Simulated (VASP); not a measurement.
# Cu (P6_3/mmc) in VASP: single point with LDA

Aim: the single point of Cu with LDA.

All numbers are computed with VASP 6.6.1; they aren't measurements. Logs are shortened: lines on timing, memory, paths and dates and some standing lists are left out, and cuts for length are marked.

## Step 1: The cell of the first run

Symmetry: P6_3/mmc, No. 194, hexagonal system. Conventional cell: a = 2.466 Å, b = 2.466 Å, c = 8.071 Å, α = 90.00°, β = 90.00°, γ = 120.00°. Within 3.3 Å of Cu (site symmetry -3m) lie 12 Cu at 2.47 Å. Within 3.3 Å of Cu (site symmetry -6m2) lie 12 Cu at 2.47 Å.

This isn't the form of Cu at room conditions, which is fcc.

## Step 2: Single point, LDA

Input file INCAR:

```
SYSTEM = Cu
PREC = Accurate
ENCUT = 820
EDIFF = 1E-6
ISMEAR = -1
SIGMA = 0.15
LREAL = .False.
LASPH = .True.
NELM = 120
ALGO = Normal
ISIF = 2
LWAVE = .False.
LCHARG = .False.
NBANDS = 46
GGA_COMPAT = .False.
```

Input file KPOINTS:

```
regular mesh
0
Gamma
  18 18 6
  0 0 0
```

Input file POSCAR:

```
Cu
1.0
    2.4660868687      0.0000000000      0.0000000000
   -1.2330434344      2.1356938762      0.0000000000
    0.0000000000      0.0000000000      8.0713917023
Cu
4
Direct
    0.0000000000      0.0000000000      0.0000000000
    0.3333333333      0.6666666667      0.2500000000
    0.0000000000      0.0000000000      0.5000000000
    0.6666666667      0.3333333333      0.7500000000
```

Potentials or basis: VASP PAW LDA potentials, release 64 (Cu_sv_GW).

Command:

```
> cat potpaw_LDA.64/Cu_sv_GW/POTCAR > POTCAR
> mpirun -np 1 vasp_std > vasp.out
```

OUTCAR:

```text
SYSTEM = Cu
   PREC = Accurate
   ENCUT = 820
   EDIFF = 1E-6
   ISMEAR = -1
   LREAL = .False.
   LASPH = .True.
   NELM = 120
   ISIF = 2

 ion  position               nearest neighbor table
   1  0.000  0.000  0.000-   2 2.47   4 2.47   2 2.47   4 2.47   4 2.47   2 2.47
   2  0.333  0.667  0.250-   1 2.47   3 2.47   1 2.47   3 2.47   1 2.47   3 2.47
   3  0.000  0.000  0.500-   2 2.47   4 2.47   2 2.47   4 2.47   4 2.47   2 2.47
   4  0.667  0.333  0.750-   1 2.47   3 2.47   1 2.47   3 2.47   1 2.47   3 2.47

  LATTYP: Found a hexagonal cell.
 ALAT       =     2.4660868687
 C/A-ratio  =     3.2729551439

  Lattice vectors:

 A1 = (   2.4660868687,   0.0000000000,   0.0000000000)
 A2 = (  -1.2330434344,   2.1356938762,   0.0000000000)
 A3 = (   0.0000000000,   0.0000000000,   8.0713917023)

Analysis of symmetry for initial positions (statically):
=====================================================================
 Subroutine PRICEL returns:
 Original cell was already a primitive cell.

 Routine SETGRP: Setting up the symmetry group for a
 hexagonal supercell.

 Subroutine GETGRP returns: Found 24 space group operations
 (whereof 12 operations were pure point group operations)
 out of a pool of 24 trial point group operations.

The static configuration has the point symmetry D_3d.
 The point group associated with its full space group is D_6h.

Analysis of symmetry for dynamics (positions and initial velocities):
=====================================================================
 Subroutine PRICEL returns:
 Original cell was already a primitive cell.

 Routine SETGRP: Setting up the symmetry group for a
 hexagonal supercell.

 Subroutine GETGRP returns: Found 24 space group operations
 (whereof 12 operations were pure point group operations)
 out of a pool of 24 trial point group operations.

The dynamic configuration has the point symmetry D_3d.
 The point group associated with its full space group is D_6h.

 Subroutine INISYM returns: Found 24 space group operations
 (whereof 12 operations are pure point group operations),
 and found     1 'primitive' translations

----------------------------------------------------------------------------------------

                                     Primitive cell

  volume of cell :      42.5105

  direct lattice vectors                    reciprocal lattice vectors
     2.466086869  0.000000000  0.000000000     0.405500720  0.234115950  0.000000000
    -1.233043434  2.135693876  0.000000000     0.000000000  0.468231899  0.000000000
     0.000000000  0.000000000  8.071391702     0.000000000  0.000000000  0.123894371

  length of vectors
     2.466086869  2.466086869  8.071391702     0.468231899  0.468231899  0.123894371

  position of ions in fractional coordinates (direct lattice)
     0.000000000  0.000000000  0.000000000
     0.333333333  0.666666667  0.250000000
     0.000000000  0.000000000  0.500000000
     0.666666667  0.333333333  0.750000000

  ion indices of the primitive-cell ions
   primitive index   ion index
                 1           1
                 2           2
                 3           3
                 4           4

----------------------------------------------------------------------------------------

 KPOINTS: regular mesh

Automatic generation of k-mesh.
 Grid dimensions read from file:
 generate k-points for:   18   18    6

 Generating k-lattice:

  Cartesian coordinates                     Fractional coordinates (reciprocal lattice)
     0.022527818  0.013006442  0.000000000     0.055555556  0.000000000  0.000000000
     0.000000000  0.026012883  0.000000000     0.000000000  0.055555556  0.000000000
     0.000000000  0.000000000  0.020649062     0.000000000  0.000000000  0.166666667

  Length of vectors
     0.026012883  0.026012883  0.020649062

  Shift w.r.t. Gamma in fractional coordinates (k-lattice)
     0.000000000  0.000000000  0.000000000

 Subroutine IBZKPT returns following result:
 ===========================================

 Found    148 irreducible k-points:

 Following reciprocal coordinates:
            Coordinates               Weight
  0.000000  0.000000  0.000000      1.000000
  0.055556  0.000000  0.000000      6.000000
  0.111111  0.000000  0.000000      6.000000
  0.166667  0.000000  0.000000      6.000000
  0.222222  0.000000  0.000000      6.000000
  0.277778  0.000000  0.000000      6.000000
[... 16 lines left out ...]
  0.333333  0.111111  0.000000     12.000000
  0.388889  0.111111  0.000000     12.000000
 [... further k-points ...]
   k-points           NKPTS =    148   k-points in BZ     NKDIM =    148   number of bands    NBANDS=     46
   number of dos      NEDOS =    301   number of ions     NIONS =      4
   total plane-waves  NPLWV =  46080
   dimension x,y,z NGX =    24 NGY =   24 NGZ =   80
   dimension x,y,z NGXF=    48 NGYF=   48 NGZF=  160
   ions per type =               4
   NGX,Y,Z   is equivalent  to a cutoff of  16.18, 16.18, 16.48 a.u.
   NGXF,Y,Z  is equivalent  to a cutoff of  32.36, 32.36, 32.96 a.u.
 SYSTEM =  Cu
   PREC   = accura    normal or accurate (medium, high low for compatibility)
   ISTART =      0    job   : 0-new  1-cont  2-samecut
   ICHARG =      2    charge: 1-file 2-atom 10-const
   ISPIN  =      1    spin polarized calculation?
   LNONCOLLINEAR =      F non collinear calculations
   LSORBIT =      F    spin-orbit coupling
   LASPH  =      T    aspherical Exc in radial PAW
   ENCUT  =  820.0 eV  60.27 Ry    7.76 a.u.   5.76  5.76 18.85*2*pi/ulx,y,z
   NELM   =    120;   NELMIN=  2; NELMDL= -5     # of ELM steps
   EDIFF  = 0.1E-05   stopping-criterion for ELM
   LREAL  =      F    real-space projection
[... 7 lines left out ...]
   TEBEG  =    0.0;   TEEND  =   0.0 temperature during run
   PSTRESS=    0.0 pullay stress
   NELECT =      76.0000    total number of electrons
   NUPDOWN=      -1.0000    fix difference up-down
   EMIN   =  10.00;   EMAX   =-10.00  energy-range for DOS
   EFERMI =   0.00;   METHOD = LEGACY
   ISMEAR =    -1;   SIGMA  =   0.15  broadening in eV -4-tet -1-fermi 0-gaus
   EFERMI_NEDOS =   21; number of points for ismear=-14 and -15
   IALGO  =     38    algorithm
   IMIX   =      4    mixing-type and parameters
     AMIX     =   0.40;   BMIX     =  1.00
     AMIX_MAG =   1.60;   BMIX_MAG =  1.00
  volume/ion in A,a.u.               =      10.63        71.72
  Fermi-wavevector in a.u.,A,eV,Ry     =   1.986922  3.754738 53.713869  3.947858
  Thomas-Fermi vector in A             =   3.005691
   LORBIT       =      0    0 simple, 1 ext, 2 COOP (PROOUT), +10 PAW based schemes
   GGA     = CA    functional components
   LHFCALC =     F    Hartree Fock is set to
   AEXX    =    0.0000 exact exchange contribution
   IVDW    =     0    specifies the selected vdW correction
   LEPSILON=     F    determine dielectric tensor
   LRPA    =     F    only Hartree local field effects (RPA)
 non-spin polarized calculation
  energy-cutoff  :      820.00
  volume of cell :       42.51
 maximum number of plane-waves:      2286
 NGX is ok and might be reduce to    24

 number of electron      75.9999980 magnetization

 Free energy of the ion-electron system (eV)
  ---------------------------------------------------
  ext. energy  EPLUGINS =         0.00000000
  ---------------------------------------------------
  free energy    TOTEN  =       -19.44713268 eV

  energy without entropy =      -19.35809066  energy(sigma->0) =      -19.40261167

 E-fermi :   8.5697     XC(G=0): -14.5233

 val. band max:        8.5614712836   @ k =   0.5000   0.0000   0.5000
 cond. band min:       8.5805358170   @ k =   0.1667   0.0000   0.3333
 fundamental gap:      0.0190645334
 Fermi energy:         8.5697278627

 k-point     1 :       0.0000    0.0000    0.0000
  band No.  band energies     occupation
      1    -103.2093      2.00000
      2    -103.1998      2.00000
      3    -103.1948      2.00000
      4    -103.1846      2.00000
      5     -61.2411      2.00000
      6     -61.1613      2.00000
[... 38 lines left out ...]
     45      31.5094      0.00000
     46      32.2337      0.00000

 k-point     2 :       0.0556    0.0000    0.0000
  band No.  band energies     occupation
      1    -103.2086      2.00000
      2    -103.1991      2.00000
      3    -103.1943      2.00000
      4    -103.1843      2.00000
      5     -61.2396      2.00000
      6     -61.1614      2.00000
[... 38 lines left out ...]
     45      30.5424      0.00000
     46      31.3092      0.00000

 k-point     3 :       0.1111    0.0000    0.0000
  band No.  band energies     occupation
      1    -103.2069      2.00000
      2    -103.1976      2.00000
      3    -103.1928      2.00000
      4    -103.1834      2.00000
      5     -61.2350      2.00000
      6     -61.1631      2.00000
[... 38 lines left out ...]
     45      28.4704      0.00000
     46      28.5028      0.00000

 k-point     4 :       0.1667    0.0000    0.0000
  band No.  band energies     occupation
      1    -103.2040      2.00000
      2    -103.1954      2.00000
      3    -103.1907      2.00000
      4    -103.1820      2.00000
      5     -61.2277      2.00000
      6     -61.1677      2.00000
[... 920 lines left out ...]
     45      20.9220      0.00000
     46      23.4431      0.00000

 k-point    23 :       0.3333    0.1111    0.0000
  band No.  band energies     occupation
      1    -103.1876      2.00000
      2    -103.1843      2.00000
      3    -103.1795      2.00000
      4    -103.1762      2.00000
      5     -61.2242      2.00000
      6     -61.2240      2.00000
[... 38 lines left out ...]
     45      20.2841      0.00000
     46      22.6047      0.00000

 k-point    24 :       0.3889    0.1111    0.0000
  band No.  band energies     occupation
      1    -103.1852      2.00000
      2    -103.1828      2.00000
      3    -103.1781      2.00000
      4    -103.1758      2.00000
      5     -61.2332      2.00000
      6     -61.2325      2.00000
[... 38 lines left out ...]
     45      19.8369      0.00000
     46      20.6727      0.00000

 [... further k-points ...]
[... 5 lines left out ...]
  --------------------------------------------------------------------------------------
  -------------------------------------------------------------------------------------
  Total        0.8403393      0.8403393      0.8383223     -0.0000000      0.0000000      0.0000000
  in kB       31.6715621     31.6715621     31.5955403     -0.0000000      0.0000000      0.0000000
  external PRESSURE =      31.6462215 kB  Pullay stress =       0.0000000 kB

 VOLUME and BASIS-vectors are now :
 -----------------------------------------------------------------------------
  energy-cutoff  :      820.00
  volume of cell :       42.51
      direct lattice vectors                 reciprocal lattice vectors
     2.466086869  0.000000000  0.000000000     0.405500720  0.234115950  0.000000000
    -1.233043434  2.135693876  0.000000000     0.000000000  0.468231899  0.000000000
     0.000000000  0.000000000  8.071391702     0.000000000  0.000000000  0.123894371

 POSITION                                       TOTAL-FORCE (eV/Angst)
 -----------------------------------------------------------------------------------
      0.00000      0.00000      0.00000        -0.000000      0.000000     -0.000000
     -0.00000      1.42380      2.01785        -0.000000     -0.000000      0.000000
      0.00000      0.00000      4.03570        -0.000000      0.000000     -0.000000
      1.23304      0.71190      6.05354         0.000000      0.000000     -0.000000
 -----------------------------------------------------------------------------------
    total drift:                               -0.000000      0.000000     -0.000000

  FREE ENERGIE OF THE ION-ELECTRON SYSTEM (eV)
  ---------------------------------------------------
  free  energy   TOTEN  =       -19.4471326758 eV

  energy  without entropy=      -19.3580906615  energy(sigma->0) =      -19.40261167
```

Wall time 8.6 min (1 thread of Intel Xeon Platinum 8259CL at 2.50GHz (Skylake/Cascade Lake), shared host); peak memory 0.52 GiB.

What came out:

```yaml
Free_energy: -19.4471 eV
Pressure: 3.2 GPa
Band_gap_on_the_k_mesh: zero (bands 38 and 39 overlap by 5.50 eV)
```

Caveat: the cell stands under pressure.
